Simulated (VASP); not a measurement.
# FeCoC6N6 (Fm-3m) in VASP: single point with PBE

Aim: the single point of FeCoC6N6 with PBE.

Program: VASP 6.6.1. These are calculated values, not measurements. Logs are shortened: lines on timing, memory, paths and dates and some standing lists are left out, and cuts for length are marked.

## (1) The cell of the first run

Symmetry: Fm-3m, No. 225, cubic system. Conventional cell: a = 10.231 Å, b = 10.231 Å, c = 10.231 Å, α = 90.00°, β = 90.00°, γ = 90.00°. Within 2.6 Å of Fe (site symmetry m-3m) lie 6 C at 1.94 Å. Co (site symmetry m-3m) has 6 N at 2.01 Å within 2.7 Å. C (site symmetry 4mm) has 1 N at 1.17 Å within 1.6 Å. Within 1.6 Å of N (site symmetry 4mm) lie 1 C at 1.17 Å.

## (2) Single point, PBE, collinear spin, ferromagnetic start

Input file INCAR:

```
ALGO = Normal
EDIFF = 1E-7
ENCUT = 520
GGA = PE
ISIF = 2
ISMEAR = 0
ISPIN = 2
LASPH = T
LCHARG = F
LMAXMIX = 4
LORBIT = 11
LREAL = F
LWAVE = F
MAGMOM = 4 3 0 0 0 0 0 0 0 0 0 0 0 0
NBANDS = 52
NELM = 150
PREC = Accurate
SIGMA = 0.1
```

Input file KPOINTS:

```
k-points
0
Gamma
  4 4 4
```

Input file POSCAR:

```
FeCoC6N6
1.0
    0.0000000000      5.1155000000      5.1155000000
    5.1155000000      0.0000000000      5.1155000000
    5.1155000000      5.1155000000      0.0000000000
Fe Co C N
1 1 6 6
Direct
    0.0000000000      0.0000000000      0.0000000000
    0.5000000000      0.5000000000      0.5000000000
    0.8105757000      0.1894243000      0.1894243000
    0.1894243000      0.8105757000      0.1894243000
    0.1894243000      0.1894243000      0.8105757000
    0.1894243000      0.8105757000      0.8105757000
    0.8105757000      0.1894243000      0.8105757000
    0.8105757000      0.8105757000      0.1894243000
    0.6962173800      0.3037826200      0.3037826200
    0.3037826200      0.6962173800      0.3037826200
    0.3037826200      0.3037826200      0.6962173800
    0.3037826200      0.6962173800      0.6962173800
    0.6962173800      0.3037826200      0.6962173800
    0.6962173800      0.6962173800      0.3037826200
```

Potentials or basis: VASP PAW PBE potentials, release 64 (Fe, Co, C, N).

Command:

```console
cat potpaw_PBE.64/Fe/POTCAR potpaw_PBE.64/Co/POTCAR potpaw_PBE.64/C/POTCAR potpaw_PBE.64/N/POTCAR > POTCAR
mpirun -np 1 vasp_std > vasp.out
```

OUTCAR:

```text
EDIFF = 1E-7
   ENCUT = 520
   GGA = PE
   ISIF = 2
   ISMEAR = 0
   ISPIN = 2
   LASPH = T
   LORBIT = 11
   LREAL = F
   NELM = 150
   PREC = Accurate

 ion  position               nearest neighbor table
   1  0.000  0.000  0.000-   3 1.94   4 1.94   5 1.94   6 1.94   7 1.94   8 1.94
   2  0.500  0.500  0.500-   9 2.01  10 2.01  11 2.01  12 2.01  13 2.01  14 2.01
   3  0.811  0.189  0.189-   9 1.17   1 1.94
   4  0.189  0.811  0.189-  10 1.17   1 1.94
   5  0.189  0.189  0.811-  11 1.17   1 1.94
   6  0.189  0.811  0.811-  12 1.17   1 1.94
   7  0.811  0.189  0.811-  13 1.17   1 1.94
   8  0.811  0.811  0.189-  14 1.17   1 1.94
   9  0.696  0.304  0.304-   3 1.17   2 2.01
  10  0.304  0.696  0.304-   4 1.17   2 2.01
  11  0.304  0.304  0.696-   5 1.17   2 2.01
  12  0.304  0.696  0.696-   6 1.17   2 2.01
  13  0.696  0.304  0.696-   7 1.17   2 2.01
  14  0.696  0.696  0.304-   8 1.17   2 2.01

  LATTYP: Found a face centered cubic cell.
 ALAT       =    10.2310000000

  Lattice vectors:

 A1 = (   0.0000000000,   5.1155000000,   5.1155000000)
 A2 = (   5.1155000000,   0.0000000000,   5.1155000000)
 A3 = (   5.1155000000,   5.1155000000,   0.0000000000)

Analysis of symmetry for initial positions (statically):
=====================================================================
 Subroutine PRICEL returns:
 Original cell was already a primitive cell.

 Routine SETGRP: Setting up the symmetry group for a
 face centered cubic supercell.

 Subroutine GETGRP returns: Found 48 space group operations
 (whereof 48 operations were pure point group operations)
 out of a pool of 48 trial point group operations.

The static configuration has the point symmetry O_h .

Analysis of symmetry for dynamics (positions and initial velocities):
=====================================================================
 Subroutine PRICEL returns:
 Original cell was already a primitive cell.

 Routine SETGRP: Setting up the symmetry group for a
 face centered cubic supercell.

 Subroutine GETGRP returns: Found 48 space group operations
 (whereof 48 operations were pure point group operations)
 out of a pool of 48 trial point group operations.

The dynamic configuration has the point symmetry O_h .

Analysis of structural, dynamic, and magnetic symmetry:
=====================================================================
 Subroutine PRICEL returns:
 Original cell was already a primitive cell.

 Routine SETGRP: Setting up the symmetry group for a
 face centered cubic supercell.

 Subroutine GETGRP returns: Found 48 space group operations
 (whereof 48 operations were pure point group operations)
 out of a pool of 48 trial point group operations.

The overall configuration has the point symmetry O_h .

 Subroutine INISYM returns: Found 48 space group operations
 (whereof 48 operations are pure point group operations),
 and found     1 'primitive' translations

----------------------------------------------------------------------------------------

                                     Primitive cell

  volume of cell :     267.7283

  direct lattice vectors                    reciprocal lattice vectors
     0.000000000  5.115500000  5.115500000    -0.097742156  0.097742156  0.097742156
     5.115500000  0.000000000  5.115500000     0.097742156 -0.097742156  0.097742156
     5.115500000  5.115500000  0.000000000     0.097742156  0.097742156 -0.097742156

  length of vectors
     7.234409478  7.234409478  7.234409478     0.169294381  0.169294381  0.169294381

  position of ions in fractional coordinates (direct lattice)
     0.000000000  0.000000000  0.000000000
     0.500000000  0.500000000  0.500000000
     0.810575700  0.189424300  0.189424300
     0.189424300  0.810575700  0.189424300
     0.189424300  0.189424300  0.810575700
     0.189424300  0.810575700  0.810575700
     0.810575700  0.189424300  0.810575700
     0.810575700  0.810575700  0.189424300
     0.696217380  0.303782620  0.303782620
     0.303782620  0.696217380  0.303782620
     0.303782620  0.303782620  0.696217380
[... 77 lines left out ...]
   EDIFFG = 0.1E-05   stopping-criterion for IOM
   NSW    =      0    number of steps for IOM
   IBRION =     -1    ionic relax: 0-MD 1-quasi-New 2-CG
   NFREE  =      0    steps in history (QN), initial steepest desc. (CG)
   ISIF   =      2    stress and relaxation
   ISYM   =      2    0-nonsym 1-usesym 2-fastsym
   POTIM  = 0.5000    time-step for ionic-motion
   TEBEG  =    0.0;   TEEND  =   0.0 temperature during run
   PSTRESS=    0.0 pullay stress
   NELECT =      71.0000    total number of electrons
   NUPDOWN=      -1.0000    fix difference up-down
   EMIN   =  10.00;   EMAX   =-10.00  energy-range for DOS
   EFERMI =   0.00;   METHOD = LEGACY
   ISMEAR =     0;   SIGMA  =   0.10  broadening in eV -4-tet -1-fermi 0-gaus
   EFERMI_NEDOS =   21; number of points for ismear=-14 and -15
   IALGO  =     38    algorithm
   IMIX   =      4    mixing-type and parameters
     AMIX     =   0.40;   BMIX     =  1.00
     AMIX_MAG =   1.60;   BMIX_MAG =  1.00
  volume/ion in A,a.u.               =      19.12       129.05
  Fermi-wavevector in a.u.,A,eV,Ry     =   1.051791  1.987597 15.051645  1.106265
  Thomas-Fermi vector in A             =   2.186848
   LORBIT       =     11    0 simple, 1 ext, 2 COOP (PROOUT), +10 PAW based schemes
   GGA     = PE    functional components
   LHFCALC =     F    Hartree Fock is set to
   AEXX    =    0.0000 exact exchange contribution
   IVDW    =     0    specifies the selected vdW correction
   LEPSILON=     F    determine dielectric tensor
   LRPA    =     F    only Hartree local field effects (RPA)
 spin polarized calculation
 Gauss-broadening in eV      SIGMA  =   0.10
  energy-cutoff  :      520.00
  volume of cell :      267.73
 maximum number of plane-waves:      7243
 NGX is ok and might be reduce to    54
   NGX = 27   NGY = 27   NGZ = 27

 number of electron      71.0000012 magnetization       1.0000471

 Free energy of the ion-electron system (eV)
  ---------------------------------------------------
  ext. energy  EPLUGINS =         0.00000000
  ---------------------------------------------------
  free energy    TOTEN  =      -114.77082527 eV

  energy without entropy =     -114.70245386  energy(sigma->0) =     -114.73663957

 E-fermi :  -2.0892     XC(G=0):  -7.0225

 val. band max:       -2.0969753265   @ k =   0.0000   0.0000   0.0000
 cond. band min:      -2.0249145996   @ k =  -0.2500   0.5000   0.2500
 fundamental gap:      0.0720607269
 Fermi energy:        -2.0891986626

 spin component 1

 k-point     1 :       0.0000    0.0000    0.0000
  band No.  band energies     occupation
      1     -19.2078      1.00000
      2     -18.9284      1.00000
      3     -18.9284      1.00000
      4     -18.9284      1.00000
      5     -18.8425      1.00000
      6     -18.8425      1.00000
[... 389 lines left out ...]
     46       3.5976      0.00000
     47       3.6313      0.00000
 Fermi energy:        -2.0891986626

 spin component 2

 k-point     1 :       0.0000    0.0000    0.0000
  band No.  band energies     occupation
      1     -19.1801      1.00000
      2     -18.9004      1.00000
      3     -18.9004      1.00000
      4     -18.9004      1.00000
      5     -18.8143      1.00000
      6     -18.8143      1.00000
[... 389 lines left out ...]
     46       3.6160      0.00000
     47       3.6206      0.00000
 [bands above 47 left out]

------------------------ aborting loop because EDIFF is reached ----------------------------------------

  FORCE on cell =-STRESS in cart. coord.  units (eV):
  Direction    XX          YY          ZZ          XY          YZ          ZX
  --------------------------------------------------------------------------------------
  -------------------------------------------------------------------------------------
  Total       -8.9765396     -8.9765396     -8.9765396     -0.0000000      0.0000000     -0.0000000
  in kB      -53.7186727    -53.7186727    -53.7186727     -0.0000000      0.0000000     -0.0000000
  external PRESSURE =     -53.7186727 kB  Pullay stress =       0.0000000 kB

 VOLUME and BASIS-vectors are now :
 -----------------------------------------------------------------------------
  energy-cutoff  :      520.00
  volume of cell :      267.73
      direct lattice vectors                 reciprocal lattice vectors
     0.000000000  5.115500000  5.115500000    -0.097742156  0.097742156  0.097742156
     5.115500000  0.000000000  5.115500000     0.097742156 -0.097742156  0.097742156
     5.115500000  5.115500000  0.000000000     0.097742156  0.097742156 -0.097742156

 POSITION                                       TOTAL-FORCE (eV/Angst)
 -----------------------------------------------------------------------------------
      0.00000      0.00000      0.00000        -0.000000     -0.000000      0.000000
      5.11550      5.11550      5.11550         0.000000     -0.000000     -0.000000
      1.93800      5.11550      5.11550        -0.148279     -0.000000      0.000000
      5.11550      1.93800      5.11550         0.000000     -0.148279      0.000000
      5.11550      5.11550      1.93800         0.000000     -0.000000     -0.148279
      8.29300      5.11550      5.11550         0.148279     -0.000000      0.000000
      5.11550      8.29300      5.11550         0.000000      0.148279      0.000000
      5.11550      5.11550      8.29300         0.000000     -0.000000      0.148279
      3.10800      5.11550      5.11550         1.215223     -0.000000      0.000000
      5.11550      3.10800      5.11550         0.000000      1.215223      0.000000
      5.11550      5.11550      3.10800         0.000000     -0.000000      1.215223
      7.12300      5.11550      5.11550        -1.215223     -0.000000      0.000000
      5.11550      7.12300      5.11550         0.000000     -1.215223      0.000000
      5.11550      5.11550      7.12300         0.000000     -0.000000     -1.215223
 -----------------------------------------------------------------------------------
    total drift:                               -0.000000     -0.000000      0.000000

  FREE ENERGIE OF THE ION-ELECTRON SYSTEM (eV)
  ---------------------------------------------------
  free  energy   TOTEN  =      -114.7708252740 eV

  energy  without entropy=     -114.7024538607  energy(sigma->0) =     -114.73663957

 total charge

# of ion       s       p       d       tot
------------------------------------------
    1        0.506   0.936   6.320   7.762
    2        0.364   0.571   7.064   7.999
    3        0.947   1.614   0.000   2.562
    4        0.947   1.614   0.000   2.562
    5        0.947   1.614   0.000   2.562
    6        0.947   1.614   0.000   2.562
    7        0.947   1.614   0.000   2.562
    8        0.947   1.614   0.000   2.562
    9        1.286   2.579   0.000   3.865
   10        1.286   2.579   0.000   3.865
   11        1.286   2.579   0.000   3.865
   12        1.286   2.579   0.000   3.865
   13        1.286   2.579   0.000   3.865
   14        1.286   2.579   0.000   3.865
--------------------------------------------------
tot         14.270  26.667  13.385  54.321

 magnetization (x)

# of ion       s       p       d       tot
------------------------------------------
    1        0.005   0.010   0.876   0.891
    2       -0.001  -0.001   0.038   0.036
    3       -0.005  -0.013   0.000  -0.018
    4       -0.005  -0.013   0.000  -0.018
    5       -0.005  -0.013   0.000  -0.018
    6       -0.005  -0.013   0.000  -0.018
    7       -0.005  -0.013   0.000  -0.018
    8       -0.005  -0.013   0.000  -0.018
    9        0.001   0.023   0.000   0.024
   10        0.001   0.023   0.000   0.024
   11        0.001   0.023   0.000   0.024
   12        0.001   0.023   0.000   0.024
   13        0.001   0.023   0.000   0.024
   14        0.001   0.023   0.000   0.024
--------------------------------------------------
tot         -0.021   0.071   0.915   0.965
```

Run time: 18 min. Hardware: 1 thread of Intel Xeon 8259CL, shared host; peak memory 0.59 GiB.

Results:

| Property | Result |
| --- | --- |
| Free energy | -114.7708 eV |
| Pressure | -5.4 GPa |
| Largest force | 1.215 eV/Å |
| Band gap on the k mesh | zero (filled and empty bands overlap) |
| Net moment | 1.00 μB per cell |
| Site moments | Fe +0.89; Co +0.04; C -0.02; N +0.02 μB |
| Valence electrons inside the program's atomic spheres | Fe 7.76; Co 8.00; C 2.56; N 3.87 |

Forces on the atoms (eV/Å):
```
Fe   0.000  0.000  0.000
Co   0.000  0.000  0.000
C   -0.148  0.000  0.000
C    0.000 -0.148  0.000
C    0.000  0.000 -0.148
C    0.148  0.000  0.000
C    0.000  0.148  0.000
C    0.000  0.000  0.148
N    1.215  0.000  0.000
N    0.000  1.215  0.000
N    0.000  0.000  1.215
N   -1.215  0.000  0.000
N    0.000 -1.215  0.000
N    0.000  0.000 -1.215
```

Caveat: the cell stands under tension; only a ferromagnetic start was run, and an antiferromagnetic order may lie lower in energy; forces of over 1 eV/Å act on the atoms, so gaps and moduli don't describe the material at rest.
